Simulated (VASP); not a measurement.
Here is a VASP 6.6.1 calculation.

INCAR

```
SYSTEM = Rb
ALGO = Normal
EDIFF = 1E-6
ENCUT = 500
GGA = PS
GGA_COMPAT = .False.
ISIF = 2
ISMEAR = -1
LASPH = .True.
LCHARG = .True.
LELF = .True.
LREAL = .False.
LVHAR = .True.
LWAVE = .False.
NBANDS = 10
NELM = 120
PREC = Accurate
SIGMA = 0.05
```

The input KPOINTS:

```
k-points
0
Gamma
  9 9 9
  0 0 0
```

Contents of POSCAR:

```
Rb
1.0
    4.5334683676      0.0000000000      0.0000000000
    0.0000000000      4.5334683676      0.0000000000
    0.0000000000      0.0000000000      4.5334683676
Rb
1
Direct
    0.0000000000      0.0000000000      0.0000000000
```

Potentials or basis: VASP PAW PBE potentials, release 64 (Rb_sv).

Run with:

```sh
$ cat potpaw_PBE.64/Rb_sv/POTCAR > POTCAR
$ mpirun -np 1 vasp_std > vasp.out
```

**Question.** Predict the pressure.

**Answer.** 0.0 GPa.

**Question.** Predict the band gap on the k mesh.

**Answer.** Zero (an odd number of electrons rules out a gap without spin polarisation).

Caveat: the PAW data sets were made with another functional, which shifts forces and pressure a little.

The PBEsol single point behind this took 19 s of wall time on one MPI rank of Intel Xeon 8481C. The host was shared with other jobs.
